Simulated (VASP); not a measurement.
Wanted: the native input for a VASP 6.6.1 run.

```
Task                   : single point
Functional             : PBEsol
Potentials or basis    : VASP PAW PBE potentials, release 64 (Ir)
Cutoff                 : 500 eV
k mesh                 : 14 × 14 × 8
Occupations            : methfessel-paxton, width 0.1 eV
Spin                   : no spin polarisation
Dipole correction      : no
Further INCAR settings : ALGO = Normal; EDIFF = 1e-06; NBANDS = 16
```

The structure of Ir lies in POSCAR:

```
Ir
1.0
    2.7880650667      0.0000000000      0.0000000000
   -1.3940325333      2.4145301333      0.0000000000
    0.0000000000      0.0000000000      4.3456338729
Ir
2
Direct
    0.6666666667      0.3333333333      0.7500000000
    0.3333333333      0.6666666667      0.2500000000
```

This isn't the form of Ir at room conditions, which is fcc.

The input as run:

INCAR

```
  PREC = Accurate
  ENCUT = 500
  EDIFF = 1E-6
  ISMEAR = 1
  SIGMA = 0.1
  LREAL = F
  LASPH = T
  NELM = 120
  ALGO = Normal
  ISIF = 2
  LWAVE = F
  LCHARG = F
  GGA = PS
  NBANDS = 16
  GGA_COMPAT = F
```

KPOINTS

```
regular mesh
0
Gamma
  14 14 8
```

Potentials or basis: VASP PAW PBE potentials, release 64 (Ir).

The run is started by

```sh
$ cat potpaw_PBE.64/Ir/POTCAR > POTCAR
$ mpirun -np 1 vasp_std > vasp.out
```

It gave:

The pressure is -10.9 GPa and the band gap on the k mesh is zero (bands 9 and 10 overlap by 3.12 eV).

Caveat: the stress differs along the axes, from -15 to -2 GPa; the PAW data sets were made with another functional, which shifts forces and pressure a little; spin-orbit coupling is left out, which moves the levels of the heavy elements.

Run time: 26 s on 1 thread of Intel Xeon 8481C, with other jobs on the host, peak memory 0.17 GiB.
